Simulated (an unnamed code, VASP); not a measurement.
**Two plane-wave programs on Ti**

The input INCAR:

```
ALGO     = Normal         # electronic algorithm
EDIFF    = 1E-6           # SCF threshold, eV
EDIFFG   = -0.005         # ionic threshold
ENCUT    = 600            # plane-wave cutoff, eV
GGA      = PE             # functional
IBRION   = 2              # ionic algorithm
ISIF     = 3              # what is computed and relaxed
ISMEAR   = 0              # smearing method
IVDW     = 12             # dispersion correction
LASPH    = True           # aspherical terms in the spheres
LCHARG   = False          # write CHGCAR
LREAL    = False          # projectors in reciprocal space
LWAVE    = False          # write WAVECAR
NELM     = 60             # most SCF steps
NSW      = 100            # ionic steps
PREC     = Accurate       # precision mode
SIGMA    = 0.1            # smearing width, eV
```

File KPOINTS:

```
k-points
0
Gamma
  18 18 10
```

The input POSCAR:

```
Ti
1.0
    2.9499978604      0.0000000000      0.0000000000
   -1.4749989302      2.5547730882      0.0000000000
    0.0000000000      0.0000000000      4.6860000000
Ti
2
Direct
    0.3333333333      0.6666666667      0.2500000000
    0.6666666667      0.3333333333      0.7500000000
```

Input for the unnamed code:

```yaml
crystal:
  lattice:
    - [2.9499978604, 0.0, 0.0]
    - [-1.4749989302, 2.5547730882, 0.0]
    - [0.0, 0.0, 4.686]
  atoms:
    - { symbol: Ti, position: [0.3333333333, 0.6666666667, 0.25] }
    - { symbol: Ti, position: [0.6666666667, 0.3333333333, 0.75] }
basis:
  ecutwfc: 420
kpoints:
  mp_grid: { grid: [18, 18, 10] }
hamiltonian:
  xc: pbe
  dispersion: d3bj
scf:
  occupations: { method: gaussian, width: 0.1 }
output:
  forces: true
  stress: true
  eigenvalues: true
  write_density: true
  write_potential: true
  elf: true
  volumetric_format: npy
relax:
  adjacent_minimum: "off"
  f_tol: 0.005
  max_steps: 80
  cell: { stress_tol: 0.05 }
```

Alike in both runs: task relaxation of cell and atoms; functional PBE; dispersion D3(BJ); k mesh 18 × 18 × 10; occupations gaussian, width 0.1 eV; no spin polarisation.

|  | VASP | unnamed code |
| --- | --- | --- |
| version | VASP 6.6.1 | unnamed code |
| potentials or method | VASP PAW PBE potentials, release 64 (Ti_sv) | scalar-relativistic, plane waves, PAW |
| plane-wave cutoff (eV) | 600 | 420 |
| valence electrons in the cell | 24 | 24 |

|  | VASP | unnamed code | unnamed code less VASP |
| --- | --- | --- | --- |
| gap on the k mesh at the Fermi level, each at its own relaxed structure (eV) | none | none | - |
| relaxed volume (Å³/atom) | 16.45 | 16.50 | +0.049 |
| relaxed length of the cell vector where the two differ most in proportion (Å) | 2.883 | 2.886 | +0.0032 |

A gap of «none» marks a metal or a gap that the smearing closes.

How long it took:

|  | unnamed code | VASP |
| --- | --- | --- |
| wall time | 13 s | not given |
| run on | 4 threads | 1 core |
| processor | Arm Neoverse V1 | Intel Xeon Platinum 8488C (Sapphire Rapids) |
| launch command | `dft run input.yaml --threads 4 --pin off --max-ram 10240MiB --backend cpu --events-out ev --progress --plain --runs-dir out` | `mpirun -np 1 vasp_std > vasp.out` |

Each run was timed once on a shared host, so it is rough. The unnamed code's time covers its whole relaxation, of 6 steps. The unnamed code was a development build. These times show the scale of the cost.
